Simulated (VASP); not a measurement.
# AlRu (rocksalt type) (Fm-3m) in VASP: a series of runs

The runs below take AlRu (rocksalt type) through single point, with PBEsol.

Program: VASP 6.6.1. These are calculated values, not measurements. Logs are shortened: lines on timing, memory, paths and dates and some standing lists are left out, and cuts for length are marked.

**1. The cell of the first run**

It takes space group Fm-3m (No. 225, cubic). Conventional cell: a = 4.419 Å, b = 4.419 Å, c = 4.419 Å, α = 90.00°, β = 90.00°, γ = 90.00°. Within 2.9 Å of Ru (site symmetry m-3m) lie 6 Al at 2.21 Å. Al (site symmetry m-3m) has 6 Ru at 2.21 Å within 2.9 Å.

**2. Single point, PBEsol (10.79 Å³/atom)**

Input file INCAR:

```
  PREC = Accurate
  ENCUT = 500
  EDIFF = 1E-6
  ISMEAR = -1
  SIGMA = 0.05
  LREAL = False
  LASPH = True
  NELM = 120
  ALGO = Normal
  ISIF = 2
  LWAVE = False
  LCHARG = False
  GGA = PS
  NBANDS = 16
  GGA_COMPAT = False
```

Input file KPOINTS:

```
Automatic mesh
0
Gamma
  14 14 14
```

Input file POSCAR:

```
AlRu
1.0
    0.0000000000      2.2095585695      2.2095585695
    2.2095585695      0.0000000000      2.2095585695
    2.2095585695      2.2095585695      0.0000000000
Ru Al
1 1
Direct
    0.0000000000      0.0000000000      0.0000000000
    0.5000000000      0.5000000000      0.5000000000
```

Potentials or basis: VASP PAW PBE potentials, release 64 (Ru_pv, Al).

The run is started by

```sh
cat potpaw_PBE.64/Ru_pv/POTCAR potpaw_PBE.64/Al/POTCAR > POTCAR
mpirun -np 1 vasp_std > vasp.out
```

OUTCAR:

```text
PREC = Accurate
   ENCUT = 500
   EDIFF = 1E-6
   ISMEAR = -1
   LREAL = False
   LASPH = True
   NELM = 120
   ISIF = 2
   GGA = PS

 ion  position               nearest neighbor table
   1  0.000  0.000  0.000-   2 2.21   2 2.21   2 2.21   2 2.21   2 2.21   2 2.21
   2  0.500  0.500  0.500-   1 2.21   1 2.21   1 2.21   1 2.21   1 2.21   1 2.21

  LATTYP: Found a face centered cubic cell.
 ALAT       =     4.4191171390

  Lattice vectors:

 A1 = (   0.0000000000,   2.2095585695,   2.2095585695)
 A2 = (   2.2095585695,   0.0000000000,   2.2095585695)
 A3 = (   2.2095585695,   2.2095585695,   0.0000000000)

Analysis of symmetry for initial positions (statically):
=====================================================================
 Subroutine PRICEL returns:
 Original cell was already a primitive cell.

 Routine SETGRP: Setting up the symmetry group for a
 face centered cubic supercell.

 Subroutine GETGRP returns: Found 48 space group operations
 (whereof 48 operations were pure point group operations)
 out of a pool of 48 trial point group operations.

The static configuration has the point symmetry O_h .

Analysis of symmetry for dynamics (positions and initial velocities):
=====================================================================
 Subroutine PRICEL returns:
 Original cell was already a primitive cell.

 Routine SETGRP: Setting up the symmetry group for a
 face centered cubic supercell.

 Subroutine GETGRP returns: Found 48 space group operations
 (whereof 48 operations were pure point group operations)
 out of a pool of 48 trial point group operations.

The dynamic configuration has the point symmetry O_h .

 Subroutine INISYM returns: Found 48 space group operations
 (whereof 48 operations are pure point group operations),
 and found     1 'primitive' translations

----------------------------------------------------------------------------------------

                                     Primitive cell

  volume of cell :      21.5748

  direct lattice vectors                    reciprocal lattice vectors
     0.000000000  2.209558569  2.209558569    -0.226289543  0.226289543  0.226289543
     2.209558569  0.000000000  2.209558569     0.226289543 -0.226289543  0.226289543
     2.209558569  2.209558569  0.000000000     0.226289543  0.226289543 -0.226289543

  length of vectors
     3.124787696  3.124787696  3.124787696     0.391944987  0.391944987  0.391944987

  position of ions in fractional coordinates (direct lattice)
     0.000000000  0.000000000  0.000000000
     0.500000000  0.500000000  0.500000000

  ion indices of the primitive-cell ions
   primitive index   ion index
                 1           1
                 2           2

----------------------------------------------------------------------------------------

 KPOINTS: Automatic mesh

Automatic generation of k-mesh.
 Grid dimensions read from file:
 generate k-points for:   14   14   14

 Generating k-lattice:

  Cartesian coordinates                     Fractional coordinates (reciprocal lattice)
    -0.016163539  0.016163539  0.016163539     0.071428571  0.000000000  0.000000000
     0.016163539 -0.016163539  0.016163539     0.000000000  0.071428571  0.000000000
     0.016163539  0.016163539 -0.016163539     0.000000000  0.000000000  0.071428571

  Length of vectors
     0.027996070  0.027996070  0.027996070

  Shift w.r.t. Gamma in fractional coordinates (k-lattice)
     0.000000000  0.000000000  0.000000000

 Subroutine IBZKPT returns following result:
 ===========================================

 Found    104 irreducible k-points:

 Following reciprocal coordinates:
            Coordinates               Weight
  0.000000  0.000000  0.000000      1.000000
  0.071429  0.000000  0.000000      8.000000
  0.142857  0.000000  0.000000      8.000000
  0.214286  0.000000  0.000000      8.000000
  0.285714  0.000000  0.000000      8.000000
  0.357143  0.000000  0.000000      8.000000
[... 16 lines left out ...]
  0.214286  0.142857  0.000000     24.000000
  0.285714  0.142857  0.000000     24.000000
 [... further k-points ...]
   k-points           NKPTS =    104   k-points in BZ     NKDIM =    104   number of bands    NBANDS=     16
   number of dos      NEDOS =    301   number of ions     NIONS =      2
   total plane-waves  NPLWV =  13824
   dimension x,y,z NGX =    24 NGY =   24 NGZ =   24
   dimension x,y,z NGXF=    48 NGYF=   48 NGZF=   48
   ions per type =               1   1
   NGX,Y,Z   is equivalent  to a cutoff of  12.77, 12.77, 12.77 a.u.
   NGXF,Y,Z  is equivalent  to a cutoff of  25.54, 25.54, 25.54 a.u.
 SYSTEM =  unknown system
   PREC   = accura    normal or accurate (medium, high low for compatibility)
   ISTART =      0    job   : 0-new  1-cont  2-samecut
   ICHARG =      2    charge: 1-file 2-atom 10-const
   ISPIN  =      1    spin polarized calculation?
   LNONCOLLINEAR =      F non collinear calculations
   LSORBIT =      F    spin-orbit coupling
   LASPH  =      T    aspherical Exc in radial PAW
   ENCUT  =  500.0 eV  36.75 Ry    6.06 a.u.   5.70  5.70  5.70*2*pi/ulx,y,z
   NELM   =    120;   NELMIN=  2; NELMDL= -5     # of ELM steps
   EDIFF  = 0.1E-05   stopping-criterion for ELM
   LREAL  =      F    real-space projection
   EDIFFG = 0.1E-04   stopping-criterion for IOM
   NSW    =      0    number of steps for IOM
   IBRION =     -1    ionic relax: 0-MD 1-quasi-New 2-CG
   NFREE  =      0    steps in history (QN), initial steepest desc. (CG)
   ISIF   =      2    stress and relaxation
   ISYM   =      2    0-nonsym 1-usesym 2-fastsym
   POTIM  = 0.5000    time-step for ionic-motion
   TEBEG  =    0.0;   TEEND  =   0.0 temperature during run
   PSTRESS=    0.0 pullay stress
   NELECT =      17.0000    total number of electrons
   NUPDOWN=      -1.0000    fix difference up-down
   EMIN   =  10.00;   EMAX   =-10.00  energy-range for DOS
   EFERMI =   0.00;   METHOD = LEGACY
   ISMEAR =    -1;   SIGMA  =   0.05  broadening in eV -4-tet -1-fermi 0-gaus
   EFERMI_NEDOS =   21; number of points for ismear=-14 and -15
   IALGO  =     38    algorithm
   IMIX   =      4    mixing-type and parameters
     AMIX     =   0.40;   BMIX     =  1.00
     AMIX_MAG =   1.60;   BMIX_MAG =  1.00
  volume/ion in A,a.u.               =      10.79        72.80
  Fermi-wavevector in a.u.,A,eV,Ry     =   1.512083  2.857422 31.108291  2.286395
  Thomas-Fermi vector in A             =   2.622054
   LORBIT       =      0    0 simple, 1 ext, 2 COOP (PROOUT), +10 PAW based schemes
   GGA     = PS    functional components
   LHFCALC =     F    Hartree Fock is set to
   AEXX    =    0.0000 exact exchange contribution
   IVDW    =     0    specifies the selected vdW correction
   LEPSILON=     F    determine dielectric tensor
   LRPA    =     F    only Hartree local field effects (RPA)
 non-spin polarized calculation
  energy-cutoff  :      500.00
  volume of cell :       21.57
 maximum number of plane-waves:       568
   NGX = 11   NGY = 11   NGZ = 11

 number of electron      16.9999994 magnetization

 Free energy of the ion-electron system (eV)
  ---------------------------------------------------
  ext. energy  EPLUGINS =         0.00000000
  ---------------------------------------------------
  free energy    TOTEN  =       -11.78772450 eV

  energy without entropy =      -11.77628129  energy(sigma->0) =      -11.78200290

 E-fermi :  14.4927     XC(G=0): -13.7448

 val. band max:       14.4874572601   @ k =  -0.2857   0.2143   0.0714
 cond. band min:      14.4955691375   @ k =   0.5000   0.2857   0.0714
 fundamental gap:      0.0081118774
 Fermi energy:        14.4926619256

 k-point     1 :       0.0000    0.0000    0.0000
  band No.  band energies     occupation
      1     -27.7215      2.00000
      2     -27.7215      2.00000
      3     -27.7215      2.00000
      4       3.1608      2.00000
      5      10.8369      2.00000
      6      10.8369      2.00000
[... 8 lines left out ...]
     15      31.4116      0.00000
     16      31.4116      0.00000

 k-point     2 :       0.0714    0.0000    0.0000
  band No.  band energies     occupation
      1     -27.7368      2.00000
      2     -27.7240      2.00000
      3     -27.7240      2.00000
      4       3.3057      2.00000
      5      10.7337      2.00000
      6      10.8989      2.00000
[... 8 lines left out ...]
     15      30.8725      0.00000
     16      31.1127      0.00000

 k-point     3 :       0.1429    0.0000    0.0000
  band No.  band energies     occupation
      1     -27.7796      2.00000
      2     -27.7311      2.00000
      3     -27.7311      2.00000
      4       3.7281      2.00000
      5      10.4639      2.00000
      6      10.9525      2.00000
[... 8 lines left out ...]
     15      29.8848      0.00000
     16      30.1981      0.00000

 k-point     4 :       0.2143    0.0000    0.0000
  band No.  band energies     occupation
      1     -27.8409      2.00000
      2     -27.7414      2.00000
      3     -27.7414      2.00000
      4       4.3890      2.00000
      5      10.1201      2.00000
      6      10.7859      2.00000
[... 8 lines left out ...]
     15      28.8856      0.00000
     16      28.8856      0.00000
[... 324 lines left out ...]
 k-point    22 :       0.1429    0.1429    0.0000
  band No.  band energies     occupation
      1     -27.7813      2.00000
      2     -27.7423      2.00000
      3     -27.7423      2.00000
      4       3.9094      2.00000
      5      10.2676      2.00000
      6      10.9499      2.00000
[... 8 lines left out ...]
     15      29.5260      0.00000
     16      29.5260      0.00000

 k-point    23 :       0.2143    0.1429    0.0000
  band No.  band energies     occupation
      1     -27.8206      2.00000
      2     -27.7531      2.00000
      3     -27.7516      2.00000
      4       4.3898      2.00000
      5       9.9948      2.00000
      6      10.6167      2.00000
[... 8 lines left out ...]
     15      28.2885      0.00000
     16      29.0440      0.00000

 k-point    24 :       0.2857    0.1429    0.0000
  band No.  band energies     occupation
      1     -27.8742      2.00000
      2     -27.7648      2.00000
      3     -27.7634      2.00000
      4       5.0783      2.00000
      5       9.7083      2.00000
      6      10.2716      2.00000
[... 8 lines left out ...]
     15      27.0942      0.00000
     16      28.6487      0.00000

 [... further k-points ...]

------------------------ aborting loop because EDIFF is reached ----------------------------------------

  FORCE on cell =-STRESS in cart. coord.  units (eV):
  Direction    XX          YY          ZZ          XY          YZ          ZX
  --------------------------------------------------------------------------------------
  -------------------------------------------------------------------------------------
  Total       13.8835992     13.8835992     13.8835992      0.0000000      0.0000000      0.0000000
  in kB     1031.0176530   1031.0176530   1031.0176530      0.0000000      0.0000000      0.0000000
  external PRESSURE =    1031.0176530 kB  Pullay stress =       0.0000000 kB

 VOLUME and BASIS-vectors are now :
 -----------------------------------------------------------------------------
  energy-cutoff  :      500.00
  volume of cell :       21.57
      direct lattice vectors                 reciprocal lattice vectors
     0.000000000  2.209558569  2.209558569    -0.226289543  0.226289543  0.226289543
     2.209558569  0.000000000  2.209558569     0.226289543 -0.226289543  0.226289543
     2.209558569  2.209558569  0.000000000     0.226289543  0.226289543 -0.226289543

 POSITION                                       TOTAL-FORCE (eV/Angst)
 -----------------------------------------------------------------------------------
      0.00000      0.00000      0.00000         0.000000     -0.000000      0.000000
      2.20956      2.20956      2.20956        -0.000000      0.000000     -0.000000
 -----------------------------------------------------------------------------------
    total drift:                                0.000000     -0.000000     -0.000000

  FREE ENERGIE OF THE ION-ELECTRON SYSTEM (eV)
  ---------------------------------------------------
  free  energy   TOTEN  =       -11.7877245029 eV

  energy  without entropy=      -11.7762812895  energy(sigma->0) =      -11.78200290
```

It took 13 s on 1 thread of Intel Xeon 8481C, shared host; peak memory 0.16 GiB.

Results:

```yaml
Free_energy: -11.7877 eV
Pressure: 103.1 GPa
Band_gap_on_the_k_mesh: zero (an odd number of electrons rules out a gap without spin polarisation)
```

Caveat: the cell stands under pressure; the PAW data sets were made with another functional, which shifts forces and pressure a little.

**3. Single point, PBEsol (14.98 Å³/atom)**

This run uses another cell than the first one, of 14.98 Å³/atom.

Input file INCAR:

```
SYSTEM = AlRu
ALGO     = Normal         ! electronic algorithm
EDIFF    = 1E-6           ! SCF threshold, eV
ENCUT    = 500            ! plane-wave cutoff, eV
GGA      = PS             ! functional
GGA_COMPAT= .False.      
ISIF     = 2              ! what is computed and relaxed
ISMEAR   = -1             ! smearing method
LASPH    = .True.         ! aspherical terms in the spheres
LCHARG   = .False.        ! write CHGCAR
LREAL    = .False.        ! projectors in reciprocal space
LWAVE    = .False.        ! write WAVECAR
NBANDS   = 16             ! bands
NELM     = 120            ! most SCF steps
PREC     = Accurate       ! precision mode
SIGMA    = 0.05           ! smearing width, eV
```

Input file KPOINTS:

```
k-points
0
Gamma
  14 14 14
  0 0 0
```

Input file POSCAR:

```
AlRu
1.0
    0.0000000000      2.4652521859      2.4652521859
    2.4652521859      0.0000000000      2.4652521859
    2.4652521859      2.4652521859      0.0000000000
Ru Al
1 1
Direct
    0.0000000000      0.0000000000      0.0000000000
    0.5000000000      0.5000000000      0.5000000000
```

Potentials or basis: VASP PAW PBE potentials, release 64 (Ru_pv, Al).

The run is started by

```sh
cat potpaw_PBE.64/Ru_pv/POTCAR potpaw_PBE.64/Al/POTCAR > POTCAR
mpirun -np 1 vasp_std > vasp.out
```

Wall time 30 s (1 thread of Intel Xeon 8481C, shared host); peak memory 0.19 GiB.

Results (log left out):

```yaml
Free_energy: -13.8272 eV
Pressure: 0.1 GPa
Band_gap_on_the_k_mesh: zero (an odd number of electrons rules out a gap without spin polarisation)
```

Levels at points of the mesh, in eV from the Fermi level:
| k point | band 7 | band 8 | band 9 | band 10 | band 11 | band 12 |
| --- | --- | --- | --- | --- | --- | --- |
| (0.00, 0.00, 0.00) | -2.09 | -1.75 | -1.75 | 6.73 | 6.73 | 6.73 |
| (0.50, 0.00, 0.00) | -2.90 | -0.32 | -0.32 | 1.36 | 7.42 | 8.02 |
| (0.50, 0.50, 0.00) | -0.98 | 0.10 | 0.10 | 2.25 | 2.47 | 2.47 |

Caveat: the PAW data sets were made with another functional, which shifts forces and pressure a little.
